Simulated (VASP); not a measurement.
# GaP in VASP: single point with PBE

Aim: the single point of GaP with PBE.

All numbers are computed with VASP 6.6.1; they aren't measurements. Logs are shortened: lines on timing, memory, paths and dates and some standing lists are left out, and cuts for length are marked.

### Step 1. The cell of the first run

The cell holds a wire or tube with vacuum around it, 8 atoms: a = 12.900 Å, b = 12.700 Å, c = 4.725 Å, α = 90.00°, β = 90.00°, γ = 90.00°.

### Step 2. Single point, PBE, collinear spin

INCAR reads:

```
SYSTEM = GaP
ALGO     = Normal         ! electronic algorithm
EDIFF    = 1E-6           ! SCF threshold, eV
ENCUT    = 400            ! plane-wave cutoff, eV
GGA      = PE             ! functional
GGA_COMPAT= .False.      
ISIF     = 2              ! what is computed and relaxed
ISMEAR   = 0              ! smearing method
ISPIN    = 2              ! spin polarisation
LASPH    = .True.         ! aspherical terms in the spheres
LCHARG   = .True.         ! write CHGCAR
LELF     = .True.         ! ELF
LORBIT   = 11             ! projections on sites
LREAL    = .False.        ! projectors in reciprocal space
LVHAR    = .True.       
LWAVE    = .False.        ! write WAVECAR
MAGMOM   = 0.3 0.3 0.3 0.3 0.3 0.3 0.3 0.3 ! initial moments
NBANDS   = 50             ! bands
NELM     = 200            ! most SCF steps
PREC     = Accurate       ! precision mode
SIGMA    = 0.05           ! smearing width, eV
```

KPOINTS reads:

```
k-points
0
Gamma
  1 1 5
  0 0 0
```

POSCAR reads:

```
GaP
1.0
   12.9000000000      0.0000000000      0.0000000000
    0.0000000000     12.7000000000      0.0000000000
    0.0000000000      0.0000000000      4.7245525744
Ga P
4 4
Direct
    0.5000000000      0.5491719452      0.4369812414
    0.5000000000      0.3411584867      0.9371248687
    0.3485750794      0.6550155877      0.9369454551
    0.6514249206      0.6550155877      0.9369454551
    0.5000000000      0.5348120396      0.9369951993
    0.5000000000      0.3563711720      0.4371141131
    0.3333763278      0.6306648083      0.4369468337
    0.6666236722      0.6306648083      0.4369468337
```

Potentials or basis: VASP PAW PBE potentials, release 64 (Ga_d, P).

Started as:

```
$ cat potpaw_PBE.64/Ga_d/POTCAR potpaw_PBE.64/P/POTCAR > POTCAR
$ mpirun -np 1 vasp_std > vasp.out
```

OUTCAR:

```text
SYSTEM = GaP
   EDIFF = 1E-6
   ENCUT = 400
   GGA = PE
   ISIF = 2
   ISMEAR = 0
   ISPIN = 2
   LASPH = .True.
   LORBIT = 11
   LREAL = .False.
   NELM = 200
   PREC = Accurate

 ion  position               nearest neighbor table
   1  0.500  0.549  0.437-   5 2.37   5 2.37   7 2.39   8 2.39   6 2.45
   2  0.500  0.341  0.937-   6 2.37   6 2.37   5 2.46
   3  0.349  0.655  0.937-   7 2.39   7 2.39   5 2.48
   4  0.651  0.655  0.937-   8 2.39   8 2.39   5 2.48
   5  0.500  0.535  0.937-   1 2.37   1 2.37   2 2.46   4 2.48   3 2.48
   6  0.500  0.356  0.437-   2 2.37   2 2.37   1 2.45
   7  0.333  0.631  0.437-   1 2.39   3 2.39   3 2.39
   8  0.667  0.631  0.437-   1 2.39   4 2.39   4 2.39

  LATTYP: Found a simple orthorhombic cell.
 ALAT       =     4.7245525744
 B/A-ratio  =     2.6880852314
 C/A-ratio  =     2.7304172822

  Lattice vectors:

 A1 = (   0.0000000000,   0.0000000000,  -4.7245525744)
 A2 = (   0.0000000000,  12.7000000000,   0.0000000000)
 A3 = (  12.9000000000,   0.0000000000,   0.0000000000)

Analysis of symmetry for initial positions (statically):
=====================================================================
 Subroutine PRICEL returns:
 Original cell was already a primitive cell.

 Routine SETGRP: Setting up the symmetry group for a
 simple orthorhombic supercell.

 Subroutine GETGRP returns: Found  2 space group operations
 (whereof  2 operations were pure point group operations)
 out of a pool of  8 trial point group operations.

The static configuration has the point symmetry C_1h.

Analysis of symmetry for dynamics (positions and initial velocities):
=====================================================================
 Subroutine PRICEL returns:
 Original cell was already a primitive cell.

 Routine SETGRP: Setting up the symmetry group for a
 simple orthorhombic supercell.

 Subroutine GETGRP returns: Found  2 space group operations
 (whereof  2 operations were pure point group operations)
 out of a pool of  8 trial point group operations.

The dynamic configuration has the point symmetry C_1h.

Analysis of structural, dynamic, and magnetic symmetry:
=====================================================================
 Subroutine PRICEL returns:
 Original cell was already a primitive cell.

 Routine SETGRP: Setting up the symmetry group for a
 simple orthorhombic supercell.

 Subroutine GETGRP returns: Found  2 space group operations
 (whereof  2 operations were pure point group operations)
 out of a pool of  8 trial point group operations.

The overall configuration has the point symmetry C_1h.

 Subroutine INISYM returns: Found  2 space group operations
 (whereof  2 operations are pure point group operations),
 and found     1 'primitive' translations

----------------------------------------------------------------------------------------

                                     Primitive cell

  volume of cell :     774.0234

  direct lattice vectors                    reciprocal lattice vectors
    12.900000000  0.000000000  0.000000000     0.077519380  0.000000000  0.000000000
     0.000000000 12.700000000  0.000000000     0.000000000  0.078740157  0.000000000
     0.000000000  0.000000000  4.724552574     0.000000000  0.000000000  0.211660254

  length of vectors
    12.900000000 12.700000000  4.724552574     0.077519380  0.078740157  0.211660254

  position of ions in fractional coordinates (direct lattice)
     0.500000000  0.549171945  0.436981241
     0.500000000  0.341158487  0.937124869
     0.348575079  0.655015588  0.936945455
     0.651424921  0.655015588  0.936945455
     0.500000000  0.534812040  0.936995199
     0.500000000  0.356371172  0.437114113
     0.333376328  0.630664808  0.436946834
     0.666623672  0.630664808  0.436946834

  ion indices of the primitive-cell ions
   primitive index   ion index
                 1           1
                 2           2
                 3           3
                 4           4
                 5           5
                 6           6
[... 34 lines left out ...]
   k-points           NKPTS =      3   k-points in BZ     NKDIM =      3   number of bands    NBANDS=     50
   number of dos      NEDOS =    301   number of ions     NIONS =      8
   total plane-waves  NPLWV = 225792
   dimension x,y,z NGX =    84 NGY =   84 NGZ =   32
   dimension x,y,z NGXF=   168 NGYF=  168 NGZF=   64
   ions per type =               4   4
   NGX,Y,Z   is equivalent  to a cutoff of  10.83, 11.00, 11.26 a.u.
   NGXF,Y,Z  is equivalent  to a cutoff of  21.65, 21.99, 22.52 a.u.
 SYSTEM =  GaP
   PREC   = accura    normal or accurate (medium, high low for compatibility)
   ISTART =      0    job   : 0-new  1-cont  2-samecut
   ICHARG =      2    charge: 1-file 2-atom 10-const
   ISPIN  =      2    spin polarized calculation?
   LNONCOLLINEAR =      F non collinear calculations
   LSORBIT =      F    spin-orbit coupling
   LASPH  =      T    aspherical Exc in radial PAW
   ENCUT  =  400.0 eV  29.40 Ry    5.42 a.u.  21.04 20.71  7.70*2*pi/ulx,y,z
   NELM   =    200;   NELMIN=  2; NELMDL= -5     # of ELM steps
   EDIFF  = 0.1E-05   stopping-criterion for ELM
   LREAL  =      F    real-space projection
   EDIFFG = 0.1E-04   stopping-criterion for IOM
   NSW    =      0    number of steps for IOM
   IBRION =     -1    ionic relax: 0-MD 1-quasi-New 2-CG
   NFREE  =      0    steps in history (QN), initial steepest desc. (CG)
   ISIF   =      2    stress and relaxation
   ISYM   =      2    0-nonsym 1-usesym 2-fastsym
   POTIM  = 0.5000    time-step for ionic-motion
   TEBEG  =    0.0;   TEEND  =   0.0 temperature during run
   PSTRESS=    0.0 pullay stress
   NELECT =      72.0000    total number of electrons
   NUPDOWN=      -1.0000    fix difference up-down
   EMIN   =  10.00;   EMAX   =-10.00  energy-range for DOS
   EFERMI =   0.00;   METHOD = LEGACY
   ISMEAR =     0;   SIGMA  =   0.05  broadening in eV -4-tet -1-fermi 0-gaus
   EFERMI_NEDOS =   21; number of points for ismear=-14 and -15
   IALGO  =     38    algorithm
   IMIX   =      4    mixing-type and parameters
     AMIX     =   0.40;   BMIX     =  1.00
     AMIX_MAG =   1.60;   BMIX_MAG =  1.00
  volume/ion in A,a.u.               =      96.75       652.92
  Fermi-wavevector in a.u.,A,eV,Ry     =   0.741767  1.401737  7.486178  0.550219
  Thomas-Fermi vector in A             =   1.836486
   LORBIT       =     11    0 simple, 1 ext, 2 COOP (PROOUT), +10 PAW based schemes
   GGA     = PE    functional components
   LHFCALC =     F    Hartree Fock is set to
   AEXX    =    0.0000 exact exchange contribution
   IVDW    =     0    specifies the selected vdW correction
   LEPSILON=     F    determine dielectric tensor
   LRPA    =     F    only Hartree local field effects (RPA)
 spin polarized calculation
 Gauss-broadening in eV      SIGMA  =   0.05
  energy-cutoff  :      400.00
  volume of cell :      774.02
 maximum number of plane-waves:     14097
   NGX = 43   NGY = 41   NGZ = 15

 number of electron      71.9999979 magnetization       0.3965756

 Free energy of the ion-electron system (eV)
  ---------------------------------------------------
  ext. energy  EPLUGINS =         0.00000000
  ---------------------------------------------------
  free energy    TOTEN  =       -29.55702843 eV

  energy without entropy =      -29.55667738  energy(sigma->0) =      -29.55685290

 E-fermi :  -2.6489     XC(G=0):  -3.1362

 val. band max:       -2.7420416290   @ k =   0.0000   0.0000   0.4000
 cond. band min:      -2.5557575675   @ k =   0.0000   0.0000   0.4000
 fundamental gap:      0.1862840614
 Fermi energy:        -2.6488995986

 spin component 1

 k-point     1 :       0.0000    0.0000    0.0000
  band No.  band energies     occupation
      1     -17.8677      1.00000
      2     -17.8154      1.00000
      3     -17.7997      1.00000
      4     -17.7989      1.00000
      5     -17.7579      1.00000
      6     -17.7434      1.00000
[... 142 lines left out ...]
     47       2.5212      0.00000
     48       2.6885      0.00000
 Fermi energy:        -2.6488995986

 spin component 2

 k-point     1 :       0.0000    0.0000    0.0000
  band No.  band energies     occupation
      1     -17.8535      1.00000
      2     -17.8121      1.00000
      3     -17.7987      1.00000
      4     -17.7979      1.00000
      5     -17.7580      1.00000
      6     -17.7437      1.00000
[... 142 lines left out ...]
     47       2.5712      0.00000
     48       2.7333      0.00000
 [bands above 48 left out]

------------------------ aborting loop because EDIFF is reached ----------------------------------------

  FORCE on cell =-STRESS in cart. coord.  units (eV):
  Direction    XX          YY          ZZ          XY          YZ          ZX
  --------------------------------------------------------------------------------------
  -------------------------------------------------------------------------------------
  Total       -0.1749373     -0.1869621     -0.1111730      0.0000000      0.0026154      0.0000000
  in kB       -0.3621086     -0.3869992     -0.2301207      0.0000000      0.0054136      0.0000000
  external PRESSURE =      -0.3264095 kB  Pullay stress =       0.0000000 kB

 VOLUME and BASIS-vectors are now :
 -----------------------------------------------------------------------------
  energy-cutoff  :      400.00
  volume of cell :      774.02
      direct lattice vectors                 reciprocal lattice vectors
    12.900000000  0.000000000  0.000000000     0.077519380  0.000000000  0.000000000
     0.000000000 12.700000000  0.000000000     0.000000000  0.078740157  0.000000000
     0.000000000  0.000000000  4.724552574     0.000000000  0.000000000  0.211660254

 POSITION                                       TOTAL-FORCE (eV/Angst)
 -----------------------------------------------------------------------------------
      6.45000      6.97448      2.06454         0.000000      0.008650      0.000758
      6.45000      4.33271      4.42750         0.000000     -0.003245     -0.000126
      4.49662      8.31870      4.42665        -0.001056      0.007199     -0.000143
      8.40338      8.31870      4.42665         0.001056      0.007199     -0.000143
      6.45000      6.79211      4.42688         0.000000     -0.011530     -0.000772
      6.45000      4.52591      2.06517         0.000000      0.001736     -0.000494
      4.30055      8.00944      2.06438        -0.002270     -0.005004      0.000459
      8.59945      8.00944      2.06438         0.002270     -0.005004      0.000459
 -----------------------------------------------------------------------------------
    total drift:                                0.000000      0.004082      0.000024

  FREE ENERGIE OF THE ION-ELECTRON SYSTEM (eV)
  ---------------------------------------------------
  free  energy   TOTEN  =       -29.5570284329 eV

  energy  without entropy=      -29.5566773763  energy(sigma->0) =      -29.55685290

 total charge

# of ion       s       p       d       tot
------------------------------------------
    1        0.863   0.839  10.040  11.742
    2        0.982   0.581   9.975  11.539
    3        0.990   0.568   9.974  11.533
    4        0.990   0.568   9.974  11.533
    5        1.074   1.452   0.000   2.527
    6        1.070   1.387   0.000   2.457
    7        1.073   1.387   0.000   2.461
    8        1.073   1.387   0.000   2.461
--------------------------------------------------
tot          8.116   8.172  39.964  56.252

 magnetization (x)

# of ion       s       p       d       tot
------------------------------------------
    1       -0.003   0.015   0.024   0.036
    2       -0.001   0.001   0.001   0.001
    3       -0.001  -0.002   0.000  -0.002
    4       -0.001  -0.002   0.000  -0.002
    5        0.009   0.088   0.000   0.097
    6        0.005   0.042   0.000   0.047
    7        0.001   0.021   0.000   0.023
    8        0.001   0.021   0.000   0.023
--------------------------------------------------
tot          0.011   0.184   0.026   0.222
```

Run time: 4 min. Hardware: 1 thread of Oxide Virtual Turin-like, shared host; peak memory 0.65 GiB.

What came out:

* Free energy: -29.5570 eV
* Largest force: 0.012 eV/Å
* Net moment: 0.40 μB per cell
* Site moments: Ga +0.04, +0.00, -0.00 (each value once); P +0.10, +0.05, +0.02 (each value once) μB
* Valence electrons inside the program's atomic spheres: Ga 11.74, 11.54, 11.53 (each value once); P 2.53, 2.46 (each value once)

Forces on the atoms (eV/Å):
```
Ga   0.000  0.009  0.001
Ga   0.000 -0.003  0.000
Ga  -0.001  0.007  0.000
Ga   0.001  0.007  0.000
P    0.000 -0.012 -0.001
P    0.000  0.002  0.000
P   -0.002 -0.005  0.000
P    0.002 -0.005  0.000
```

Levels at points of the mesh, in eV from the Fermi level:
Spin up:
| k point | band 33 | band 34 | band 35 | band 36 | band 37 | band 38 | band 39 | band 40 |
| --- | --- | --- | --- | --- | --- | --- | --- | --- |
| (0.00, 0.00, 0.00) | -1.92 | -1.74 | -1.40 | -0.95 | -0.79 | 0.89 | 0.90 | 1.21 |
Spin down:
| k point | band 33 | band 34 | band 35 | band 36 | band 37 | band 38 | band 39 | band 40 |
| --- | --- | --- | --- | --- | --- | --- | --- | --- |
| (0.00, 0.00, 0.00) | -1.80 | -1.71 | -1.36 | -0.92 | -0.76 | 0.94 | 0.95 | 1.27 |

Caveat: a moment this small can come from the mesh or the smearing.
